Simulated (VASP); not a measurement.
# C (P6_3/mmc) in VASP: a series of runs, part 2 of 3

VASP 6.6.1. Earlier steps stand in the parts before.

## (3) Single point, PBE (atoms shifted along a free coordinate)

INCAR reads:

```
SYSTEM = C
  PREC = Accurate
  ENCUT = 600
  EDIFF = 1E-6
  ISMEAR = 0
  SIGMA = 0.15
  LREAL = .False.
  LASPH = .True.
  NELM = 120
  ALGO = Normal
  ISIF = 2
  LWAVE = .False.
  LCHARG = .False.
  GGA = PE
  NBANDS = 36
  GGA_COMPAT = .False.
```

KPOINTS reads:

```
regular mesh
0
Gamma
  18 18 2
  0 0 0
```

POSCAR reads:

```
C
1.0
    2.4074891903      0.0000000000      0.0000000000
   -1.2037445952      2.0849467981      0.0000000000
    0.0000000000      0.0000000000     31.1840639849
C
12
Direct
    0.6666666667      0.3333333333      0.9805841193
    0.6666666667      0.3333333333      0.4752331672
    0.6666666667      0.3333333333      0.7561001628
    0.6666666667      0.3333333333      0.2507492107
    0.0000000000      0.0000000000      0.6156666650
    0.3333333333      0.6666666667      0.2561001628
    0.0000000000      0.0000000000      0.1156666650
    0.6666666667      0.3333333333      0.6156666650
    0.3333333333      0.6666666667      0.7507492107
    0.3333333333      0.6666666667      0.1156666650
    0.3333333333      0.6666666667      0.4805841193
    0.3333333333      0.6666666667      0.9752331672
```

Potentials or basis: VASP PAW PBE potentials, release 64 (C).

On the command line:

```bash
$ cat potpaw_PBE.64/C/POTCAR > POTCAR
$ mpirun -np 1 vasp_std > vasp.out
```

OUTCAR:

```text
SYSTEM = C
   PREC = Accurate
   ENCUT = 600
   EDIFF = 1E-6
   ISMEAR = 0
   LREAL = .False.
   LASPH = .True.
   NELM = 120
   ISIF = 2
   GGA = PE

 ion  position               nearest neighbor table
   1  0.667  0.333  0.981-  12 1.40  12 1.40  12 1.40
   2  0.667  0.333  0.475-  11 1.40  11 1.40  11 1.40
   3  0.667  0.333  0.756-   9 1.40   9 1.40   9 1.40
   4  0.667  0.333  0.251-   6 1.40   6 1.40   6 1.40
   5  0.000  0.000  0.616-   8 1.39   8 1.39   8 1.39
   6  0.333  0.667  0.256-   4 1.40   4 1.40   4 1.40
   7  0.000  0.000  0.116-  10 1.39  10 1.39  10 1.39
   8  0.667  0.333  0.616-   5 1.39   5 1.39   5 1.39
   9  0.333  0.667  0.751-   3 1.40   3 1.40   3 1.40
  10  0.333  0.667  0.116-   7 1.39   7 1.39   7 1.39
  11  0.333  0.667  0.481-   2 1.40   2 1.40   2 1.40
  12  0.333  0.667  0.975-   1 1.40   1 1.40   1 1.40

  LATTYP: Found a hexagonal cell.
 ALAT       =     2.4074891903
 C/A-ratio  =    12.9529403956

  Lattice vectors:

 A1 = (   2.4074891903,   0.0000000000,   0.0000000000)
 A2 = (  -1.2037445952,   2.0849467981,   0.0000000000)
 A3 = (   0.0000000000,   0.0000000000,  31.1840639849)

Analysis of symmetry for initial positions (statically):
=====================================================================
 Subroutine PRICEL returns:
 Original cell was already a primitive cell.

 Routine SETGRP: Setting up the symmetry group for a
 hexagonal supercell.

 Subroutine GETGRP returns: Found 24 space group operations
 (whereof  6 operations were pure point group operations)
 out of a pool of 24 trial point group operations.

The static configuration has the point symmetry C_3v.
 The point group associated with its full space group is D_6h.

Analysis of symmetry for dynamics (positions and initial velocities):
=====================================================================
[... 160 lines left out ...]
   LEPSILON=     F    determine dielectric tensor
   LRPA    =     F    only Hartree local field effects (RPA)
 non-spin polarized calculation
 Gauss-broadening in eV      SIGMA  =   0.15
  energy-cutoff  :      600.00
  volume of cell :      156.53
 maximum number of plane-waves:      5275
 NGX is ok and might be reduce to    20

 number of electron      48.0000000 magnetization

 Free energy of the ion-electron system (eV)
  ---------------------------------------------------
  ext. energy  EPLUGINS =         0.00000000
  ---------------------------------------------------
  free energy    TOTEN  =      -109.29442946 eV

  energy without entropy =     -109.28858013  energy(sigma->0) =     -109.29150480

 E-fermi :   1.8437     XC(G=0):  -7.5757

 val. band max:        1.8368680576   @ k =   0.3333   0.3333   0.0000
 cond. band min:       1.8594527363   @ k =   0.3333   0.3333   0.0000
 fundamental gap:      0.0225846787
 Fermi energy:         1.8436880629

 k-point     1 :       0.0000    0.0000    0.0000
  band No.  band energies     occupation
      1     -18.2490      2.00000
      2     -18.2490      2.00000
      3     -18.1374      2.00000
      4     -18.1374      2.00000
      5     -18.1363      2.00000
      6     -18.1363      2.00000
[... 925 lines left out ...]
     35      11.3556      0.00000
     36      11.3594      0.00000

 [... further k-points ...]

------------------------ aborting loop because EDIFF is reached ----------------------------------------

  FORCE on cell =-STRESS in cart. coord.  units (eV):
  Direction    XX          YY          ZZ          XY          YZ          ZX
  --------------------------------------------------------------------------------------
  -------------------------------------------------------------------------------------
  Total       20.5988524     20.5988524     -2.0749799     -0.0000000     -0.0000000      0.0000000
  in kB      210.8441580    210.8441579    -21.2389203     -0.0000000     -0.0000000      0.0000000
  external PRESSURE =     133.4831319 kB  Pullay stress =       0.0000000 kB

 VOLUME and BASIS-vectors are now :
 -----------------------------------------------------------------------------
  energy-cutoff  :      600.00
  volume of cell :      156.53
      direct lattice vectors                 reciprocal lattice vectors
     2.407489190  0.000000000  0.000000000     0.415370505  0.239814273  0.000000000
    -1.203744595  2.084946798  0.000000000     0.000000000  0.479628545  0.000000000
     0.000000000  0.000000000 31.184063985     0.000000000  0.000000000  0.032067661

 POSITION                                       TOTAL-FORCE (eV/Angst)
 -----------------------------------------------------------------------------------
      1.20374      0.69498     30.57860         0.000000      0.000000     -2.772343
      1.20374      0.69498     14.81970         0.000000     -0.000000      2.771709
      1.20374      0.69498     23.57828        -0.000000      0.000000     -2.771709
      1.20374      0.69498      7.81938         0.000000      0.000000      2.772343
      0.00000      0.00000     19.19899        -0.000000      0.000000      0.000000
     -0.00000      1.38996      7.98624         0.000000      0.000000     -2.771709
      0.00000      0.00000      3.60696         0.000000     -0.000000      0.000000
      1.20374      0.69498     19.19899         0.000000      0.000000      0.000000
     -0.00000      1.38996     23.41141        -0.000000     -0.000000      2.772343
     -0.00000      1.38996      3.60696        -0.000000      0.000000      0.000000
     -0.00000      1.38996     14.98657         0.000000     -0.000000     -2.772343
     -0.00000      1.38996     30.41173         0.000000      0.000000      2.771709
 -----------------------------------------------------------------------------------
    total drift:                               -0.000000     -0.000000      0.000004

  FREE ENERGIE OF THE ION-ELECTRON SYSTEM (eV)
  ---------------------------------------------------
  free  energy   TOTEN  =      -109.2944294625 eV

  energy  without entropy=     -109.2885801327  energy(sigma->0) =     -109.29150480
```

OSZICAR:

```text
N       E                     dE             d eps       ncg     rms          rms(c)
DAV:   1     0.277318824537E+03    0.27732E+03   -0.24605E+04  5336   0.132E+03
DAV:   2    -0.925296592880E+02   -0.36985E+03   -0.34805E+03  7252   0.284E+02
DAV:   3    -0.117874362989E+03   -0.25345E+02   -0.25109E+02  6628   0.733E+01
DAV:   4    -0.118376494354E+03   -0.50213E+00   -0.50121E+00  6936   0.120E+01
DAV:   5    -0.118391399608E+03   -0.14905E-01   -0.14898E-01  7180   0.195E+00    0.166E+01
DAV:   6    -0.111683994318E+03    0.67074E+01   -0.61262E+00  6436   0.102E+01    0.971E+00
DAV:   7    -0.109265647316E+03    0.24183E+01   -0.81878E+00  6504   0.118E+01    0.264E+00
DAV:   8    -0.109293076781E+03   -0.27429E-01   -0.35342E-01  6352   0.243E+00    0.279E-01
DAV:   9    -0.109291708312E+03    0.13685E-02   -0.13130E-02  6824   0.517E-01    0.158E-01
DAV:  10    -0.109292747730E+03   -0.10394E-02   -0.53400E-03  6312   0.294E-01    0.842E-02
DAV:  11    -0.109293261412E+03   -0.51368E-03   -0.50214E-04  6508   0.893E-02    0.398E-02
DAV:  12    -0.109294411429E+03   -0.11500E-02   -0.60438E-04  5816   0.879E-02    0.165E-02
DAV:  13    -0.109294422159E+03   -0.10731E-04   -0.28304E-05  6144   0.277E-02    0.808E-03
DAV:  14    -0.109294427852E+03   -0.56926E-05   -0.13069E-05  6028   0.192E-02    0.238E-03
DAV:  15    -0.109294429162E+03   -0.13101E-05   -0.16341E-06  5552   0.633E-03    0.134E-03
DAV:  16    -0.109294429463E+03   -0.30038E-06   -0.28806E-07  4108   0.283E-03
   1 F= -.10929443E+03 E0= -.10929150E+03  d E =-.584933E-02
```

Run time: 13 min. Hardware: 1 thread of Oxide Virtual Turin-like, shared host; peak memory 0.48 GiB.

Results:

```
Free energy            : -109.2944 eV
Pressure               : 13.3 GPa
Largest force          : 2.772 eV/Å
Band gap on the k mesh : zero (filled and empty bands touch)
```

Forces on the atoms (eV/Å):
```
C    0.000  0.000 -2.772
C    0.000  0.000  2.772
C    0.000  0.000 -2.772
C    0.000  0.000  2.772
C    0.000  0.000  0.000
C    0.000  0.000 -2.772
C    0.000  0.000  0.000
C    0.000  0.000  0.000
C    0.000  0.000  2.772
C    0.000  0.000  0.000
C    0.000  0.000 -2.772
C    0.000  0.000  2.772
```

Caveat: the cell differs from its parent crystal (atoms shifted along a free coordinate); the stress differs along the axes, from -2 to 21 GPa; this functional lacks dispersion, which binds layers or chains, so the pressure and a relaxed spacing across them are unreliable; forces of over 1 eV/Å act on the atoms, so gaps and moduli don't describe the material at rest.

## (4) Single point, PBE (atoms shifted along a free coordinate)

INCAR reads:

```
  PREC = Accurate
  ENCUT = 600
  EDIFF = 1E-6
  ISMEAR = 0
  SIGMA = 0.15
  LREAL = F
  LASPH = T
  NELM = 120
  ALGO = Normal
  ISIF = 2
  LWAVE = F
  LCHARG = F
  GGA = PE
  NBANDS = 36
  GGA_COMPAT = F
```

KPOINTS reads:

```
Automatic mesh
0
Gamma
  18 18 2
```

POSCAR reads:

```
C
1.0
    2.4074891903      0.0000000000      0.0000000000
   -1.2037445952      2.0849467981      0.0000000000
    0.0000000000      0.0000000000     31.1840639849
C
12
Direct
    0.6666666667      0.3333333333      0.9805841193
    0.6666666667      0.3333333333      0.4765728544
    0.6666666667      0.3333333333      0.7547604756
    0.6666666667      0.3333333333      0.2507492107
    0.0000000000      0.0000000000      0.6156666650
    0.3333333333      0.6666666667      0.2547604756
    0.0000000000      0.0000000000      0.1156666650
    0.6666666667      0.3333333333      0.6156666650
    0.3333333333      0.6666666667      0.7507492107
    0.3333333333      0.6666666667      0.1156666650
    0.3333333333      0.6666666667      0.4805841193
    0.3333333333      0.6666666667      0.9765728544
```

On the command line:

```bash
$ cat potpaw_PBE.64/C/POTCAR > POTCAR
$ mpirun -np 1 vasp_std > vasp.out
```

Run time: 13 min. Hardware: 1 thread of Oxide Virtual Turin-like, shared host; peak memory 0.47 GiB.

The run converged. Its results:

```yaml
Free_energy: -109.6988 eV
Pressure: 13.8 GPa
Largest_force: 2.070 eV/Å
Band_gap_on_the_k_mesh: zero (filled and empty bands touch)
```

Forces on the atoms (eV/Å):
```
C    0.000  0.000 -2.070
C    0.000  0.000  2.069
C    0.000  0.000 -2.069
C    0.000  0.000  2.070
C    0.000  0.000  0.000
C    0.000  0.000 -2.069
C    0.000  0.000  0.000
C    0.000  0.000  0.000
C    0.000  0.000  2.070
C    0.000  0.000  0.000
C    0.000  0.000 -2.070
C    0.000  0.000  2.069
```

Stress tensor (GPa, compression positive):
```
21.30  0.00  0.00
 0.00 21.30  0.00
 0.00  0.00 -1.28
```

Levels at points of the mesh, in eV from the Fermi level:
```csv
k point,band 20,band 21,band 22,band 23,band 24,band 25,band 26,band 27,band 28,band 29
"(0.00, 0.00, 0.00)",-2.83,-2.83,-2.83,-2.83,-2.83,2.62,2.84,3.09,3.86,3.96
"(0.50, 0.00, 0.00)",-2.52,-2.46,-2.46,-2.43,-2.43,1.57,1.57,1.62,1.62,1.78
"(0.00, 0.00, 0.50)",-2.83,-2.83,-2.83,-2.83,-2.83,2.69,2.69,3.38,3.38,4.54
"(0.50, 0.00, 0.50)",-2.52,-2.46,-2.46,-2.43,-2.43,1.57,1.57,1.62,1.62,1.78
```

Caveat: the cell differs from its parent crystal (atoms shifted along a free coordinate); the stress differs along the axes, from -1 to 21 GPa; this functional lacks dispersion, which binds layers or chains, so the pressure and a relaxed spacing across them are unreliable; forces of over 1 eV/Å act on the atoms, so gaps and moduli don't describe the material at rest.

## (5) Single point, PBE

This run uses another cell than the first one.

INCAR reads:

```
SYSTEM = C
PREC = Accurate
ENCUT = 600
EDIFF = 1E-6
ISMEAR = 0
SIGMA = 0.15
LREAL = .FALSE.
LASPH = .TRUE.
NELM = 120
ALGO = Normal
ISIF = 2
LWAVE = .FALSE.
LCHARG = .FALSE.
GGA = PE
NBANDS = 36
GGA_COMPAT = .FALSE.
```

KPOINTS reads:

```
Automatic mesh
0
G
  18 18 2
  0 0 0
```

POSCAR reads:

```
C
1.0
    2.4373253329      0.0000000000      0.0000000000
   -1.2186626665      2.1107856556      0.0000000000
    0.0000000000      0.0000000000     31.5705297624
C
12
Direct
    0.6666666667      0.3333333333      0.9805841193
    0.6666666667      0.3333333333      0.4805856559
    0.6666666667      0.3333333333      0.7507476741
    0.6666666667      0.3333333333      0.2507492107
    0.0000000000      0.0000000000      0.6156666650
    0.3333333333      0.6666666667      0.2507476741
    0.0000000000      0.0000000000      0.1156666650
    0.6666666667      0.3333333333      0.6156666650
    0.3333333333      0.6666666667      0.7507492107
    0.3333333333      0.6666666667      0.1156666650
    0.3333333333      0.6666666667      0.4805841193
    0.3333333333      0.6666666667      0.9805856559
```

On the command line:

```bash
$ cat potpaw_PBE.64/C/POTCAR > POTCAR
$ mpirun -np 1 vasp_std > vasp.out
```

It took 14 min on 1 thread of Oxide Virtual Turin-like, shared host; peak memory 0.49 GiB.

Results (log left out):

- Free energy: -110.6091 eV
- Pressure: 6.6 GPa
- Band gap on the k mesh: zero (filled and empty bands touch)

Stress tensor (GPa, compression positive):
```
10.01  0.00  0.00
 0.00 10.01  0.00
 0.00  0.00 -0.21
```

Levels at points of the mesh, in eV from the Fermi level:
```csv
k point,band 22,band 23,band 24,band 25,band 26,band 27
"(0.00, 0.00, 0.00)",-3.03,-3.03,-3.03,2.81,3.02,3.28
"(0.50, 0.00, 0.00)",-2.43,-2.38,-2.38,1.62,1.62,1.69
"(0.00, 0.00, 0.50)",-3.03,-3.03,-3.03,2.88,2.88,3.55
"(0.50, 0.00, 0.50)",-2.43,-2.38,-2.38,1.62,1.62,1.69
```

Caveat: the stress differs along the axes, from -0 to 10 GPa; this functional lacks dispersion, which binds layers or chains, so the pressure and a relaxed spacing across them are unreliable.

(Part 2 of 3 ends here.)

The gap in the log of VASP goes by the Fermi energy; the results here count the filled bands.